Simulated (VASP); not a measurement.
# BP in VASP: single point with PBE+D3(BJ)

Aim: the single point of BP with PBE+D3(BJ).

All numbers are computed with VASP 6.6.1; they aren't measurements. Logs are shortened: lines on timing, memory, paths and dates and some standing lists are left out, and cuts for length are marked.

### Step 1. The cell of the first run

The cell holds a slab with vacuum, 4 atoms: a = 3.206 Å, b = 3.206 Å, c = 17.500 Å, α = 90.00°, β = 90.00°, γ = 120.00°.

### Step 2. Single point, PBE+D3(BJ) (layers slid over each other, then relaxed in part)

Contents of INCAR:

```
ALGO = Normal
DIPOL = 0.5 0.5 0.370
EDIFF = 1E-6
ENCUT = 420
GGA = PE
GGA_COMPAT = F
IDIPOL = 3
ISIF = 2
ISMEAR = 0
IVDW = 12
LASPH = T
LCHARG = F
LDIPOL = T
LREAL = F
LWAVE = F
NBANDS = 16
NELM = 120
NELMDL = -8
PREC = Accurate
SIGMA = 0.05
```

Contents of KPOINTS:

```
k-points
0
Gamma
  9 9 1
```

Contents of POSCAR:

```
BP
1.0
    3.2059828993      0.0000000000      0.0000000000
   -1.6029914496      2.7764626349      0.0000000000
    0.0000000000      0.0000000000     17.5000000000
B P
2 2
Direct
    0.3333333333      0.6666666667      0.2569982943
    0.3333333333      0.8333333333      0.4823153670
    0.6666666667      0.3333333333      0.2571428571
    0.6666666667      0.5000000000      0.4821143704
```

Potentials or basis: VASP PAW PBE potentials, release 64 (B, P).

The run is started by

```sh
$ cat potpaw_PBE.64/B/POTCAR potpaw_PBE.64/P/POTCAR > POTCAR
$ mpirun -np 1 vasp_std > vasp.out
```

OUTCAR:

```text
EDIFF = 1E-6
   ENCUT = 420
   GGA = PE
   ISIF = 2
   ISMEAR = 0
   IVDW = 12
   LASPH = T
   LREAL = F
   NELM = 120
   NELMDL = -8
   PREC = Accurate
 IVDW          = 12

 ion  position               nearest neighbor table
   1  0.333  0.667  0.257-   3 1.85   3 1.85   3 1.85
   2  0.333  0.833  0.482-   4 1.85   4 1.85   4 1.85
   3  0.667  0.333  0.257-   1 1.85   1 1.85   1 1.85
   4  0.667  0.500  0.482-   2 1.85   2 1.85   2 1.85

  LATTYP: Found a hexagonal cell.
 ALAT       =     3.2059828993
 C/A-ratio  =     5.4585443995

  Lattice vectors:

 A1 = (   3.2059828993,   0.0000000000,   0.0000000000)
 A2 = (  -1.6029914496,   2.7764626349,   0.0000000000)
 A3 = (   0.0000000000,   0.0000000000,  17.5000000000)

Analysis of symmetry for initial positions (statically):
=====================================================================
 Subroutine PRICEL returns:
 Original cell was already a primitive cell.

 Routine SETGRP: Setting up the symmetry group for a
 hexagonal supercell.

 Subroutine GETGRP returns: Found  1 space group operations
 (whereof  1 operations were pure point group operations)
 out of a pool of 24 trial point group operations.

The static configuration has the point symmetry C_1 .

Analysis of symmetry for dynamics (positions and initial velocities):
=====================================================================
 Subroutine PRICEL returns:
 Original cell was already a primitive cell.

 Routine SETGRP: Setting up the symmetry group for a
 hexagonal supercell.

 Subroutine GETGRP returns: Found  1 space group operations
 (whereof  1 operations were pure point group operations)
 out of a pool of 24 trial point group operations.

The dynamic configuration has the point symmetry C_1 .

 Subroutine INISYM returns: Found  1 space group operations
 (whereof  1 operations are pure point group operations),
 and found     1 'primitive' translations

----------------------------------------------------------------------------------------

                                     Primitive cell

  volume of cell :     155.7726

  direct lattice vectors                    reciprocal lattice vectors
     3.205982899  0.000000000  0.000000000     0.311916823  0.180085262  0.000000000
    -1.602991450  2.776462635  0.000000000     0.000000000  0.360170523  0.000000000
     0.000000000  0.000000000 17.500000000     0.000000000  0.000000000  0.057142857

  length of vectors
     3.205982899  3.205982899 17.500000000     0.360170523  0.360170523  0.057142857

  position of ions in fractional coordinates (direct lattice)
     0.333333333  0.666666667  0.256998294
     0.333333333  0.833333333  0.482315367
     0.666666667  0.333333333  0.257142857
     0.666666667  0.500000000  0.482114370

  ion indices of the primitive-cell ions
   primitive index   ion index
                 1           1
                 2           2
                 3           3
                 4           4

----------------------------------------------------------------------------------------

 KPOINTS: k-points

Automatic generation of k-mesh.
 Grid dimensions read from file:
 generate k-points for:    9    9    1

 Generating k-lattice:

  Cartesian coordinates                     Fractional coordinates (reciprocal lattice)
     0.034657425  0.020009474  0.000000000     0.111111111  0.000000000  0.000000000
     0.000000000  0.040018947  0.000000000     0.000000000  0.111111111  0.000000000
     0.000000000  0.000000000  0.057142857     0.000000000  0.000000000  1.000000000

  Length of vectors
     0.040018947  0.040018947  0.057142857

  Shift w.r.t. Gamma in fractional coordinates (k-lattice)
     0.000000000  0.000000000  0.000000000

 Subroutine IBZKPT returns following result:
 ===========================================

 Found     41 irreducible k-points:

 Following reciprocal coordinates:
            Coordinates               Weight
  0.000000  0.000000  0.000000      1.000000
  0.111111  0.000000  0.000000      2.000000
  0.000000  0.111111  0.000000      2.000000
 -0.111111  0.111111  0.000000      2.000000
  0.222222  0.000000  0.000000      2.000000
  0.000000  0.222222  0.000000      2.000000
[... 16 lines left out ...]
  0.333333  0.111111  0.000000      2.000000
 -0.111111  0.444444  0.000000      2.000000
 [... further k-points ...]
   k-points           NKPTS =     41   k-points in BZ     NKDIM =     41   number of bands    NBANDS=     16
   number of dos      NEDOS =    301   number of ions     NIONS =      4
   total plane-waves  NPLWV =  69120
   dimension x,y,z NGX =    24 NGY =   24 NGZ =  120
   dimension x,y,z NGXF=    48 NGYF=   48 NGZF=  240
   ions per type =               2   2
   NGX,Y,Z   is equivalent  to a cutoff of  12.45, 12.45, 11.40 a.u.
   NGXF,Y,Z  is equivalent  to a cutoff of  24.89, 24.89, 22.80 a.u.
 SYSTEM =  unknown system
   PREC   = accura    normal or accurate (medium, high low for compatibility)
   ISTART =      0    job   : 0-new  1-cont  2-samecut
   ICHARG =      2    charge: 1-file 2-atom 10-const
   ISPIN  =      1    spin polarized calculation?
   LNONCOLLINEAR =      F non collinear calculations
   LSORBIT =      F    spin-orbit coupling
   LASPH  =      T    aspherical Exc in radial PAW
   ENCUT  =  420.0 eV  30.87 Ry    5.56 a.u.   5.36  5.36 29.24*2*pi/ulx,y,z
   NELM   =    120;   NELMIN=  2; NELMDL= -8     # of ELM steps
   EDIFF  = 0.1E-05   stopping-criterion for ELM
   LREAL  =      F    real-space projection
   EDIFFG = 0.1E-04   stopping-criterion for IOM
   NSW    =      0    number of steps for IOM
   IBRION =     -1    ionic relax: 0-MD 1-quasi-New 2-CG
   NFREE  =      0    steps in history (QN), initial steepest desc. (CG)
   ISIF   =      2    stress and relaxation
   ISYM   =      2    0-nonsym 1-usesym 2-fastsym
   POTIM  = 0.5000    time-step for ionic-motion
   TEBEG  =    0.0;   TEEND  =   0.0 temperature during run
   PSTRESS=    0.0 pullay stress
   NELECT =      16.0000    total number of electrons
   NUPDOWN=      -1.0000    fix difference up-down
   EMIN   =  10.00;   EMAX   =-10.00  energy-range for DOS
   EFERMI =   0.00;   METHOD = LEGACY
   ISMEAR =     0;   SIGMA  =   0.05  broadening in eV -4-tet -1-fermi 0-gaus
   EFERMI_NEDOS =   21; number of points for ismear=-14 and -15
   IALGO  =     38    algorithm
   IMIX   =      4    mixing-type and parameters
     AMIX     =   0.40;   BMIX     =  1.00
     AMIX_MAG =   1.60;   BMIX_MAG =  1.00
  volume/ion in A,a.u.               =      38.94       262.80
  Fermi-wavevector in a.u.,A,eV,Ry     =   0.766686  1.448827  7.997615  0.587808
  Thomas-Fermi vector in A             =   1.867079
   LORBIT       =      0    0 simple, 1 ext, 2 COOP (PROOUT), +10 PAW based schemes
   GGA     = PE    functional components
   LHFCALC =     F    Hartree Fock is set to
   AEXX    =    0.0000 exact exchange contribution
   IVDW    =    12    specifies the selected vdW correction
   LEPSILON=     F    determine dielectric tensor
   LRPA    =     F    only Hartree local field effects (RPA)
 non-spin polarized calculation
 Gauss-broadening in eV      SIGMA  =   0.05
  energy-cutoff  :      420.00
  volume of cell :      155.77
 maximum number of plane-waves:      3119
 NGX is ok and might be reduce to    24
   NGX = 11   NGY = 11   NGZ = 59

 dipolmoment           0.000000      0.000000     -0.000020 electrons x Angstroem

 number of electron      16.0000002 magnetization

 dipolmoment           0.000000      0.000000      0.000035 electrons x Angstroem

 Free energy of the ion-electron system (eV)
  ---------------------------------------------------
  ext. energy  EPLUGINS =         0.00000000
  ---------------------------------------------------
  free energy    TOTEN  =       -24.30721897 eV

  energy without entropy =      -24.30721896  energy(sigma->0) =      -24.30721897

 E-fermi :  -0.9871     XC(G=0):  -4.4059

 val. band max:       -1.1681324671   @ k =   0.3333   0.3333   0.0000
 cond. band min:      -0.8060473766   @ k =   0.3333   0.3333   0.0000
 fundamental gap:      0.3620850904
 Fermi energy:        -0.9870847929

 k-point     1 :       0.0000    0.0000    0.0000
  band No.  band energies     occupation
      1     -15.2192      2.00000
      2     -15.1031      2.00000
      3      -6.0536      2.00000
      4      -5.1771      2.00000
      5      -3.1050      2.00000
      6      -3.0998      2.00000
[... 8 lines left out ...]
     15       3.7705      0.00000
     16       4.2778      0.00000

 k-point     2 :       0.1111    0.0000    0.0000
  band No.  band energies     occupation
      1     -15.0304      2.00000
      2     -14.9154      2.00000
      3      -5.8469      2.00000
      4      -4.9763      2.00000
      5      -4.0191      2.00000
      6      -3.9785      2.00000
[... 8 lines left out ...]
     15       4.0947      0.00000
     16       5.1341      0.00000

 k-point     3 :       0.0000    0.1111    0.0000
  band No.  band energies     occupation
      1     -15.0304      2.00000
      2     -14.9154      2.00000
      3      -5.8468      2.00000
      4      -4.9766      2.00000
      5      -4.0189      2.00000
      6      -3.9783      2.00000
[... 8 lines left out ...]
     15       4.0961      0.00000
     16       5.1219      0.00000

 k-point     4 :      -0.1111    0.1111    0.0000
  band No.  band energies     occupation
      1     -15.0304      2.00000
      2     -14.9154      2.00000
      3      -5.8467      2.00000
      4      -4.9766      2.00000
      5      -4.0189      2.00000
      6      -3.9783      2.00000
[... 8 lines left out ...]
     15       4.0961      0.00000
     16       5.1218      0.00000

 k-point     5 :       0.2222    0.0000    0.0000
  band No.  band energies     occupation
      1     -14.4740      2.00000
      2     -14.3622      2.00000
      3      -5.9296      2.00000
      4      -5.8668      2.00000
      5      -5.2357      2.00000
      6      -4.3836      2.00000
[... 8 lines left out ...]
     15       4.8210      0.00000
     16       5.8436      0.00000

 k-point     6 :       0.0000    0.2222    0.0000
  band No.  band energies     occupation
      1     -14.4738      2.00000
      2     -14.3624      2.00000
      3      -5.9298      2.00000
      4      -5.8666      2.00000
      5      -5.2343      2.00000
      6      -4.3847      2.00000
[... 8 lines left out ...]
     15       4.8224      0.00000
     16       5.8350      0.00000
[... 267 lines left out ...]
 k-point    21 :       0.1111    0.2222    0.0000
  band No.  band energies     occupation
      1     -13.9349      2.00000
      2     -13.8270      2.00000
      3      -6.9929      2.00000
      4      -6.9248      2.00000
      5      -5.0790      2.00000
      6      -5.0338      2.00000
[... 8 lines left out ...]
     15       5.4365      0.00000
     16       5.8405      0.00000

 k-point    22 :       0.3333   -0.1111    0.0000
  band No.  band energies     occupation
      1     -13.9352      2.00000
      2     -13.8268      2.00000
      3      -6.9933      2.00000
      4      -6.9244      2.00000
      5      -5.0769      2.00000
      6      -5.0360      2.00000
[... 8 lines left out ...]
     15       5.4328      0.00000
     16       5.8587      0.00000

 k-point    23 :       0.3333    0.1111    0.0000
  band No.  band energies     occupation
      1     -12.9603      2.00000
      2     -12.8591      2.00000
      3      -8.7739      2.00000
      4      -8.6883      2.00000
      5      -5.6370      2.00000
      6      -5.5907      2.00000
[... 8 lines left out ...]
     15       6.5641      0.00000
     16       7.0920      0.00000

 k-point    24 :      -0.1111    0.4444    0.0000
  band No.  band energies     occupation
      1     -12.9587      2.00000
      2     -12.8608      2.00000
      3      -8.7729      2.00000
      4      -8.6891      2.00000
      5      -5.6398      2.00000
      6      -5.5880      2.00000
[... 8 lines left out ...]
     15       6.5701      0.00000
     16       7.0919      0.00000

 [... further k-points ...]

------------------------ aborting loop because EDIFF is reached ----------------------------------------

 vacuum level on the upper side and lower side of the slab       (xc-potential included)        -0.146        -0.146

 Edisp (eV)   -0.66868

 E8    (eV) :    -0.2505

  FORCE on cell =-STRESS in cart. coord.  units (eV):
  Direction    XX          YY          ZZ          XY          YZ          ZX
  --------------------------------------------------------------------------------------
  -------------------------------------------------------------------------------------
  Total      -0.32295    -0.31038    -0.01809    -0.01089     0.11478    -0.06631
  in kB      -3.32164    -3.19233    -0.18604    -0.11199     1.18053    -0.68201
  external pressure =       -2.23 kB  Pullay stress =        0.00 kB

 VOLUME and BASIS-vectors are now :
 -----------------------------------------------------------------------------
  energy-cutoff  :      420.00
  volume of cell :      155.77
      direct lattice vectors                 reciprocal lattice vectors
     3.205982899  0.000000000  0.000000000     0.311916823  0.180085262  0.000000000
    -1.602991450  2.776462635  0.000000000     0.000000000  0.360170523  0.000000000
     0.000000000  0.000000000 17.500000000     0.000000000  0.000000000  0.057142857

 POSITION                                       TOTAL-FORCE (eV/Angst)
 -----------------------------------------------------------------------------------
     -0.00000      1.85098      4.49747        -0.018438      0.034276     -0.001501
     -0.26717      2.31372      8.44052         0.020472     -0.033097     -0.000826
      1.60299      0.92549      4.50000         0.035310     -0.063481      0.001796
      1.33583      1.38823      8.43700        -0.037344      0.062302      0.000531
 -----------------------------------------------------------------------------------
    total drift:                               -0.000000     -0.000001     -0.000366

  FREE ENERGIE OF THE ION-ELECTRON SYSTEM (eV)
  ---------------------------------------------------
  free  energy   TOTEN  =       -24.9758977090 eV

  energy  without entropy=      -24.9758977061  energy(sigma->0) =      -24.97589771

 vacuum level on the upper side and lower side of the slab         3.588         3.593
```

Run time: 2.2 min. Hardware: 1 thread of Intel Xeon 8481C, shared host; peak memory 0.28 GiB.

Results:

- Free energy: -24.9759 eV
- Largest force: 0.073 eV/Å
- Band gap on the k mesh: 0.36 eV
- Dispersion energy per atom: -0.167 eV

Forces in eV/Å, atoms in the order of the input:
```
B   -0.018  0.034 -0.002
B    0.020 -0.033 -0.001
P    0.035 -0.063  0.002
P   -0.037  0.062  0.001
```

Caveat: the cell differs from its parent crystal (layers slid over each other, then relaxed in part); semilocal functionals underestimate gaps, and a narrow one can read as zero.
